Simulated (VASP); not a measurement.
# ZrGa3 (I4/mmm) in VASP: a series of runs, part 2 of 2

VASP 6.6.1. The steps go on from the part before.

### Step 3. Electric field gradients, LDA (17.55 Å³/atom)

This run uses another cell than the first one, of 17.55 Å³/atom.

INCAR reads:

```
SYSTEM = ZrGa3
PREC = Accurate
ENCUT = 520
EDIFF = 1E-8
ISMEAR = -1
SIGMA = 0.03
LREAL = .FALSE.
LASPH = .TRUE.
NELM = 60
ALGO = Normal
ISIF = 2
LWAVE = .FALSE.
LCHARG = .FALSE.
LEFG = .TRUE.
NBANDS = 34
```

KPOINTS reads:

```
regular mesh
0
G
  12 12 12
  0 0 0
```

POSCAR reads:

```
ZrGa3
1.0
   -1.9986493898      1.9986493898      4.3934048159
    1.9986493898     -1.9986493898      4.3934048159
    1.9986493898      1.9986493898     -4.3934048159
Zr Ga
1 3
Direct
    0.0000000000      0.0000000000      0.0000000000
    0.5000000000      0.5000000000      0.0000000000
    0.7500000000      0.2500000000      0.5000000000
    0.2500000000      0.7500000000      0.5000000000
```

Potentials or basis: VASP PAW LDA potentials, release 64 (Zr_sv, Ga_d).

Started as:

```console
> cat potpaw_LDA.64/Zr_sv/POTCAR potpaw_LDA.64/Ga_d/POTCAR > POTCAR
> mpirun -np 1 vasp_std > vasp.out
```

OUTCAR:

```text
SYSTEM = ZrGa3
   PREC = Accurate
   ENCUT = 520
   EDIFF = 1E-8
   ISMEAR = -1
   LREAL = .FALSE.
   LASPH = .TRUE.
   NELM = 60
   ISIF = 2

 ion  position               nearest neighbor table
   1  0.000  0.000  0.000-   2 2.83   2 2.83   2 2.83   2 2.83   4 2.97   3 2.97   4 2.97   4 2.97
                             3 2.97   3 2.97   4 2.97   3 2.97
   2  0.500  0.500  0.000-   1 2.83   1 2.83   1 2.83   1 2.83
   3  0.750  0.250  0.500-   4 2.83   4 2.83   4 2.83   4 2.83   1 2.97   1 2.97   1 2.97   1 2.97

   4  0.250  0.750  0.500-   3 2.83   3 2.83   3 2.83   3 2.83   1 2.97   1 2.97   1 2.97   1 2.97

  LATTYP: Found a body centered tetragonal cell.
 ALAT       =     3.9972987796
 C/A-ratio  =     2.1981868547

  Lattice vectors:

 A1 = (  -1.9986493898,   1.9986493898,   4.3934048159)
 A2 = (   1.9986493898,  -1.9986493898,   4.3934048159)
 A3 = (   1.9986493898,   1.9986493898,  -4.3934048159)

Analysis of symmetry for initial positions (statically):
=====================================================================
 Subroutine PRICEL returns:
 Original cell was already a primitive cell.

 Routine SETGRP: Setting up the symmetry group for a
 body centered tetragonal supercell.

 Subroutine GETGRP returns: Found 16 space group operations
 (whereof 16 operations were pure point group operations)
 out of a pool of 16 trial point group operations.

The static configuration has the point symmetry D_4h.

Analysis of symmetry for dynamics (positions and initial velocities):
=====================================================================
 Subroutine PRICEL returns:
 Original cell was already a primitive cell.

 Routine SETGRP: Setting up the symmetry group for a
 body centered tetragonal supercell.

 Subroutine GETGRP returns: Found 16 space group operations
 (whereof 16 operations were pure point group operations)
 out of a pool of 16 trial point group operations.

The dynamic configuration has the point symmetry D_4h.

 Subroutine INISYM returns: Found 16 space group operations
 (whereof 16 operations are pure point group operations),
 and found     1 'primitive' translations

----------------------------------------------------------------------------------------

                                     Primitive cell

  volume of cell :      70.1996

  direct lattice vectors                    reciprocal lattice vectors
    -1.998649390  1.998649390  4.393404816     0.000000000  0.250168940  0.113806949
     1.998649390 -1.998649390  4.393404816     0.250168940  0.000000000  0.113806949
     1.998649390  1.998649390 -4.393404816     0.250168940  0.250168940  0.000000000

  length of vectors
     5.224098453  5.224098453  5.224098453     0.274839081  0.274839081  0.353792308

  position of ions in fractional coordinates (direct lattice)
     0.000000000  0.000000000  0.000000000
     0.500000000  0.500000000  0.000000000
     0.750000000  0.250000000  0.500000000
     0.250000000  0.750000000  0.500000000

  ion indices of the primitive-cell ions
   primitive index   ion index
                 1           1
                 2           2
                 3           3
                 4           4

[... 90 lines left out ...]
     AMIX     =   0.40;   BMIX     =  1.00
     AMIX_MAG =   1.60;   BMIX_MAG =  1.00
  volume/ion in A,a.u.               =      17.55       118.43
  Fermi-wavevector in a.u.,A,eV,Ry     =   1.471703  2.781115 29.468977  2.165909
  Thomas-Fermi vector in A             =   2.586806
   LORBIT       =      0    0 simple, 1 ext, 2 COOP (PROOUT), +10 PAW based schemes
   GGA     = CA    functional components
   LHFCALC =     F    Hartree Fock is set to
   AEXX    =    0.0000 exact exchange contribution
   IVDW    =     0    specifies the selected vdW correction
   LEPSILON=     F    determine dielectric tensor
   LRPA    =     F    only Hartree local field effects (RPA)
 non-spin polarized calculation
  energy-cutoff  :      520.00
  volume of cell :       70.20
 maximum number of plane-waves:      1928
   NGX = 19   NGY = 19   NGZ = 19

 number of electron      50.9999982 magnetization

 Free energy of the ion-electron system (eV)
  ---------------------------------------------------
  ext. energy  EPLUGINS =         0.00000000
  ---------------------------------------------------
  free energy    TOTEN  =       -22.10222074 eV

  energy without entropy =      -22.09829996  energy(sigma->0) =      -22.10026035

 E-fermi :   7.3222     XC(G=0): -11.9834

 val. band max:        7.3153981314   @ k =  -0.4167   0.5000   0.2500
 cond. band min:       7.3331388940   @ k =  -0.3333  -0.4167   0.0833
 fundamental gap:      0.0177407625
 Fermi energy:         7.3221799205

 k-point     1 :       0.0000    0.0000    0.0000
  band No.  band energies     occupation
      1     -41.0558      2.00000
      2     -19.2952      2.00000
      3     -19.2952      2.00000
      4     -19.2346      2.00000
      5      -7.5406      2.00000
      6      -7.4594      2.00000
[... 877 lines left out ...]
     33      13.9246      0.00000
     34      14.5537      0.00000

 [... further k-points ...]

------------------------ aborting loop because EDIFF is reached ----------------------------------------

  FORCE on cell =-STRESS in cart. coord.  units (eV):
  Direction    XX          YY          ZZ          XY          YZ          ZX
  --------------------------------------------------------------------------------------
  -------------------------------------------------------------------------------------
  Total       -4.3525528     -4.3525528     -0.3353004      0.0000000      0.0000000     -0.0000000
  in kB      -99.3390916    -99.3390916     -7.6526200      0.0000000      0.0000000     -0.0000000
  external PRESSURE =     -68.7769344 kB  Pullay stress =       0.0000000 kB

 VOLUME and BASIS-vectors are now :
 -----------------------------------------------------------------------------
  energy-cutoff  :      520.00
  volume of cell :       70.20
      direct lattice vectors                 reciprocal lattice vectors
    -1.998649390  1.998649390  4.393404816     0.000000000  0.250168940  0.113806949
     1.998649390 -1.998649390  4.393404816     0.250168940  0.000000000  0.113806949
     1.998649390  1.998649390 -4.393404816     0.250168940  0.250168940  0.000000000

 POSITION                                       TOTAL-FORCE (eV/Angst)
 -----------------------------------------------------------------------------------
      0.00000      0.00000      0.00000        -0.000000     -0.000000     -0.000000
      0.00000      0.00000      4.39340        -0.000000     -0.000000     -0.000000
     -0.00000      1.99865      2.19670         0.000000      0.000000      0.000000
      1.99865     -0.00000      2.19670        -0.000000     -0.000000     -0.000000
 -----------------------------------------------------------------------------------
    total drift:                               -0.000000     -0.000000      0.000000

  FREE ENERGIE OF THE ION-ELECTRON SYSTEM (eV)
  ---------------------------------------------------
  free  energy   TOTEN  =       -22.1022207407 eV

  energy  without entropy=      -22.0982999611  energy(sigma->0) =      -22.10026035

 Electric field gradients (V/A^2)
---------------------------------------------------------------------
 ion       V_xx      V_yy      V_zz      V_xy      V_xz      V_yz
---------------------------------------------------------------------
   1      22.912    22.912   -45.825    -0.000    -0.000    -0.000
   2     -47.781   -47.781    95.562     0.001     0.002     0.002
   3      23.067    23.067   -46.135     0.001     0.002     0.002
   4      23.067    23.067   -46.135     0.001     0.002     0.002
---------------------------------------------------------------------

 Electric field gradients after diagonalization (V/A^2)
 (convention: |V_zz| > |V_xx| > |V_yy|)
----------------------------------------------------------------------
 ion       V_xx      V_yy      V_zz     asymmetry (V_yy - V_xx)/ V_zz
----------------------------------------------------------------------
   1      22.913    22.912   -45.825       0.000
   2     -47.782   -47.781    95.562       0.000
   3      23.068    23.067   -46.135       0.000
   4      23.068    23.067   -46.135       0.000
----------------------------------------------------------------------

           NMR quadrupolar parameters

 Cq : quadrupolar parameter    Cq=e*Q*V_zz/h
 eta: asymmetry parameters     (V_yy - V_xx)/ V_zz
 Q  : nuclear electric quadrupole moment in mb (millibarn)
----------------------------------------------------------------------
 ion       Cq(MHz)       eta       Q (mb)
----------------------------------------------------------------------
   1      -0.111       0.000       1.000
   2       0.231       0.000       1.000
   3      -0.112       0.000       1.000
   4      -0.112       0.000       1.000
----------------------------------------------------------------------
```

OSZICAR:

```text
N       E                     dE             d eps       ncg     rms          rms(c)
DAV:   1     0.461907452181E+03    0.46191E+03   -0.24319E+04 11830   0.270E+03
DAV:   2     0.373739311565E+02   -0.42453E+03   -0.40811E+03 11420   0.576E+02
DAV:   3    -0.194211291689E+02   -0.56795E+02   -0.55698E+02 12856   0.169E+02
DAV:   4    -0.228064625450E+02   -0.33853E+01   -0.33444E+01 18232   0.358E+01
DAV:   5    -0.228855697451E+02   -0.79107E-01   -0.78988E-01 14830   0.504E+00    0.127E+01
DAV:   6    -0.221804751463E+02    0.70509E+00   -0.16951E+00 12904   0.812E+00    0.477E+00
DAV:   7    -0.221164846136E+02    0.63991E-01   -0.27819E-01 17194   0.396E+00    0.173E+00
DAV:   8    -0.221029089658E+02    0.13576E-01   -0.24853E-02 14294   0.160E+00    0.263E-01
DAV:   9    -0.221022214249E+02    0.68754E-03   -0.32861E-03 14654   0.986E-01    0.889E-02
DAV:  10    -0.221022199436E+02    0.14813E-05   -0.68563E-04 13502   0.431E-01    0.348E-02
DAV:  11    -0.221022214429E+02   -0.14993E-05   -0.13512E-04 15936   0.257E-01    0.121E-02
DAV:  12    -0.221022203095E+02    0.11333E-05   -0.27614E-05 15296   0.939E-02    0.387E-03
DAV:  13    -0.221022207156E+02   -0.40604E-06   -0.55366E-06 16874   0.193E-02    0.150E-03
DAV:  14    -0.221022207272E+02   -0.11614E-07   -0.31097E-07 20100   0.952E-03    0.512E-04
DAV:  15    -0.221022207408E+02   -0.13647E-07   -0.14687E-07 11660   0.314E-03    0.125E-04
DAV:  16    -0.221022207407E+02    0.15280E-09   -0.43605E-09  6542   0.289E-03
   1 F= -.22102221E+02 E0= -.22100260E+02  d E =-.392078E-02
```

Run time: 9.5 min. Hardware: 1 thread of Intel Xeon 8481C, shared host; peak memory 0.44 GiB.

What came out:

```
Free energy                             : -22.1022 eV
Pressure                                : -6.9 GPa
Band gap on the k mesh                  : zero (an odd number of electrons rules out a gap without spin polarisation)
Largest electric field gradient by atom : Zr -45.8; Ga +95.6, -46.1 (each value once) V/Å²
```

Levels at points of the mesh, in eV from the Fermi level:
| k point | band 24 | band 25 | band 26 | band 27 | band 28 | band 29 |
| --- | --- | --- | --- | --- | --- | --- |
| (0.00, 0.00, 0.00) | -1.53 | -1.53 | -0.74 | 1.62 | 1.97 | 1.97 |
| (0.50, 0.00, 0.00) | -1.50 | -0.21 | 0.59 | 2.28 | 2.43 | 2.46 |
| (0.50, 0.50, 0.00) | -2.31 | -2.29 | -1.18 | 2.61 | 2.67 | 2.82 |
| (0.50, 0.50, 0.50) | -1.06 | 0.06 | 1.25 | 1.25 | 1.68 | 3.34 |

Electric field gradients, principal values (V/Å²):
```csv
atom,least,middle,greatest (by size)
1 Zr,22.912,22.913,-45.825
2 Ga,-47.781,-47.782,95.562
3 Ga,23.067,23.068,-46.135
4 Ga,23.067,23.068,-46.135
```

Caveat: the stress differs along the axes, from -10 to -1 GPa; without QUAD_EFG the Cq values of the log hold for a quadrupole moment of 1 mb, not for the nuclei.

The gap in the log of VASP goes by the Fermi energy; the results here count the filled bands.